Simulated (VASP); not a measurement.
A run of VASP 6.6.1:

The input INCAR:

```
PREC = Accurate
ENCUT = 600
EDIFF = 1E-6
ISMEAR = -1
SIGMA = 0.2
LREAL = F
LASPH = T
NELM = 200
ALGO = Normal
ISIF = 2
LWAVE = F
LCHARG = F
LDAU = T
LDAUTYPE = 2
LDAUL = -1 2 -1
LDAUU = 0 6 0
LDAUJ = 0 0 0
LDAUPRINT = 1
GGA = PS
NBANDS = 31
GGA_COMPAT = F
```

The input KPOINTS:

```
regular mesh
0
Gamma
  4 4 2
```

The input POSCAR:

```
MgZn2O3
1.0
    3.0525990000      0.0000000000      0.0000000000
   -1.5262995000      2.6436282816      0.0000000000
    0.0000000000      0.0000000000      7.4520430000
Mg Zn O
1 2 3
Direct
    0.0000000000      0.0000000000      0.0000000000
    0.3333333333      0.6666666667      0.6684200000
    0.6666666667      0.3333333333      0.3315800000
    0.3333333333      0.6666666667      0.1607000000
    0.6666666667      0.3333333333      0.8393000000
    0.0000000000      0.0000000000      0.5000000000
```

Potentials or basis: VASP PAW PBE potentials, release 64 (Mg, Zn, O).

Launch:

```sh
$ cat potpaw_PBE.64/Mg/POTCAR potpaw_PBE.64/Zn/POTCAR potpaw_PBE.64/O/POTCAR > POTCAR
$ mpirun -np 1 vasp_std > vasp.out
```

Hardware: 1 thread of Intel Xeon 8481C (shared host).

**Question.** Estimate the wall time of this run.

**Answer.** Run time: 32 s on 1 thread of Intel Xeon 8481C, on a shared host, peak memory 0.18 GiB. Counts: scf iterations 15, k points 8.
